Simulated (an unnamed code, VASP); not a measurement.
**InSb in VASP and in the unnamed code**

File INCAR:

```
SYSTEM = InSb
ALGO = Normal
DIPOL = 0.5 0.5 0.382
EDIFF = 1E-6
ENCUT = 400
GGA = PE
GGA_COMPAT = .False.
IDIPOL = 3
ISIF = 2
ISMEAR = 0
IVDW = 12
LASPH = .True.
LCHARG = .False.
LDIPOL = .True.
LREAL = .False.
LWAVE = .False.
NBANDS = 26
NELM = 120
NELMDL = -8
PREC = Accurate
SIGMA = 0.05
```

KPOINTS

```
k-points
0
Gamma
  6 6 1
  0 0 0
```

POSCAR

```
InSb
1.0
    4.6453219063      0.0000000000      0.0000000000
   -2.3226609532      4.0229667796      0.0000000000
    0.0000000000      0.0000000000     19.0491162848
In Sb
2 2
Direct
    0.3333333333      0.6666666667      0.2768925374
    0.6666666667      0.3333333333      0.5285870554
    0.6666666667      0.3333333333      0.2362314310
    1.0000000000      0.0000000000      0.4879259491
```

Input for the unnamed code:

```yaml
crystal:
  lattice:
    - [4.6453219063, 0.0, 0.0]
    - [-2.3226609532, 4.0229667796, 0.0]
    - [0.0, 0.0, 19.0491162848]
  atoms:
    - { symbol: In, position: [0.3333333333, 0.6666666667, 0.2768925374] }
    - { symbol: Sb, position: [0.6666666667, 0.3333333333, 0.236231431] }
    - { symbol: In, position: [0.6666666667, 0.3333333333, 0.5285870554] }
    - { symbol: Sb, position: [1.0, 0.0, 0.4879259491] }
basis:
  ecutwfc: 420
kpoints:
  mp_grid: { grid: [6, 6, 1] }
hamiltonian:
  xc: pbe
  pseudopotentials: { kind: paw, paw: { folder: soft_1 } }
  dispersion: d3bj
scf:
  occupations: { method: gaussian, width: 0.05 }
output:
  forces: true
  eigenvalues: true
efield:
  axis: 3
  dipole_correction: true
  ramp_width: 0.04
```

Alike in both runs: task single point; functional PBE; dispersion D3(BJ); k mesh 6 × 6 × 1; occupations gaussian, width 0.05 eV; no spin polarisation.

|  | VASP | unnamed code |
| --- | --- | --- |
| version | VASP 6.6.1 | unnamed code |
| potentials or method | VASP PAW PBE potentials, release 64 (In_d, Sb), cutoff 400 eV | scalar-relativistic, plane waves, PAW |
| valence electrons in the cell | 36 | 56 |

|  | VASP | unnamed code | unnamed code less VASP |
| --- | --- | --- | --- |
| gap on the k mesh at the Fermi level (eV) | 0.24 | 0.26 | +0.014 |
| least direct gap on the mesh (eV) | 0.24 | 0.26 | +0.014 |
| rms of the force components (eV/Å) | 0.056 | 0.055 | -0.0011 |

VASP's potentials hold 36 valence electrons a cell and the unnamed code's 56, so a difference there can come from the potentials and not from the codes.

Spin-orbit coupling is off throughout.

Time and hardware:

- unnamed code: 4.5 s of wall time on 1 thread of an Intel Xeon Platinum 8559C (Emerald Rapids), started by `dft run input.yaml --threads 1 --pin off --max-ram 3072MiB --backend cpu --events-out ev --progress --plain --runs-dir out`.

Each run was timed once on a host shared with other jobs, which can slow it. A run may also have computed things that aren't shown. The unnamed code was a development build. These times show the scale of the cost.
